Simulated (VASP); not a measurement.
Write the native input for VASP 6.6.1 that does the following.

```
Task                   : single point
Functional             : r2SCAN
Potentials or basis    : VASP PAW PBE potentials, release 64 (Hf_pv, S)
Cutoff                 : 520 eV
k mesh                 : 10 × 10 × 4
Occupations            : gaussian, width 0.1 eV
Spin                   : no spin polarisation
Dipole correction      : no
Further INCAR settings : ALGO = Normal; EDIFF = 1e-06; NBANDS = 35
```

Crystal: Hf2S.

```
CELL_PARAMETERS angstrom
3.43634 -0.02955 0.00480
-1.74376 2.91111 -0.03245
0.01667 -0.12048 11.77420
ATOMIC_POSITIONS crystal
Hf 0.66804 0.36637 0.91610
Hf 0.30101 0.65835 0.39360
Hf 0.63618 0.32607 0.59518
Hf 0.37070 0.64916 0.10361
S 0.05917 0.07644 0.74786
S 0.01845 0.04454 0.24244
```

This cell differs from its parent crystal: atoms moved at random and the cell strained at random.

The input as run:

POSCAR

```
Hf2S
1.0
    3.4363369330     -0.0295454132      0.0047996584
   -1.7437555449      2.9111112440     -0.0324451211
    0.0166671570     -0.1204750172     11.7742048565
Hf S
4 2
Direct
    0.6680408400      0.3663716988      0.9160993444
    0.3010096856      0.6583517534      0.3936002632
    0.6361825309      0.3260735861      0.5951790886
    0.3706958420      0.6491595811      0.1036139297
    0.0591749787      0.0764440588      0.7478606732
    0.0184483519      0.0445396279      0.2424355341
```

INCAR.step1

```
PREC = Accurate ; ENCUT = 520
ISMEAR = 0 ; SIGMA = 0.1
LREAL = F ; LASPH = T
NELM = 100 ; NBANDS = 35
GGA = PE ; ALGO = Normal
EDIFF = 1E-4 ; LWAVE = T
LCHARG = F ; KPAR = 4
```

INCAR.step2

```
PREC = Accurate ; ENCUT = 520
EDIFF = 1E-6 ; ISMEAR = 0
SIGMA = 0.1 ; LREAL = F
LASPH = T ; NELM = 100
ALGO = Normal ; ISIF = 2
LWAVE = F ; LCHARG = T
METAGGA = R2SCAN ; LMIXTAU = T
LVHAR = T ; NBANDS = 35
ISTART = 1 ; KPAR = 4
```

KPOINTS

```
regular mesh
0
Gamma
  10 10 4
```

Potentials or basis: VASP PAW PBE potentials, release 64 (Hf_pv, S).

Run with:

```sh
$ cat potpaw_PBE.64/Hf_pv/POTCAR potpaw_PBE.64/S/POTCAR > POTCAR
$ cp INCAR.step1 INCAR
$ mpirun -np 4 vasp_std > vasp.out
$ cp INCAR.step2 INCAR
$ mpirun -np 4 vasp_std > vasp.out
```

It gave:

* Pressure: 0.9 GPa
* Largest force: 2.531 eV/Å
* Band gap on the k mesh: zero (bands 26 and 27 overlap by 0.65 eV)

Caveat: the cell differs from its parent crystal (atoms moved at random and the cell strained at random); the stress differs along the axes, from -2 to 3 GPa; the PAW data sets were made with another functional, which shifts forces and pressure a little; spin-orbit coupling is left out, which moves the levels of the heavy elements.

It took 24 min on 4 MPI ranks on Oxide Virtual Turin-like Processor, with other jobs on the host, peak memory 0.73 GiB a rank.
